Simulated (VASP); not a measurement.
Runs of VASP 6.6.1 on Ru. The structure is that of space group P6_3/mmc (No. 194), or close to it. The cells are those of the table. 

| cell | k mesh | gap on the mesh (eV) | pressure (GPa) |
| --- | --- | --- | --- |
| a = 2.649, b = 2.649, c = 8.503 Å, angles 90.0, 90.0, 120.0°, 4 atoms | 15 × 15 × 4 | none | (a) |
| a = 2.759, b = 2.759, c = 8.858 Å, angles 90.0, 90.0, 120.0°, 4 atoms | 15 × 15 × 4 | none | -10.6 |
| a = 2.723, b = 2.723, c = 8.743 Å, angles 90.0, 90.0, 120.0°, 4 atoms | 13 × 13 × 4 | none | -0.1 |
| a = 2.723, b = 2.723, c = 8.743 Å, angles 90.0, 90.0, 120.0°, 4 atoms | 15 × 15 × 4 | none | (b) |
| a = 2.610, b = 2.610, c = 8.378 Å, angles 90.0, 90.0, 120.0°, 4 atoms | 15 × 15 × 4 | none | 50.4 |
| a = 2.687, b = 2.687, c = 8.625 Å, angles 90.0, 90.0, 120.0°, 4 atoms | 15 × 15 × 4 | none | 12.8 |

Alike in all rows: task single point; level RPBE; potentials or basis VASP PAW PBE potentials, release 64 (Ru_pv); no spin polarisation; cutoff (eV) 520; smearing fermi-dirac 0.1 eV.

Q: Fill in the values left out.

A: (a) 29.4; (b) -0.2.

Caveats: the PAW data sets were made with another functional, which shifts forces and pressure a little; the cell stands under pressure (at least some runs); the cell stands under tension (at least some runs).

A k mesh can miss the band edges, and the runs leave out spin-orbit coupling on Ru.

A gap of «none» marks levels without a gap at the run's occupations.

Time and hardware: 6 timed runs behind this (RPBE single point; inputs of 4 atoms) needed 1.8 to 2.7 min of wall time each (median 2.1 min), on one MPI rank of Intel Xeon Platinum 8259CL (Skylake/Cascade Lake). Launch command: `mpirun -np 1 vasp_std > vasp.out`. The hosts were shared with other jobs.
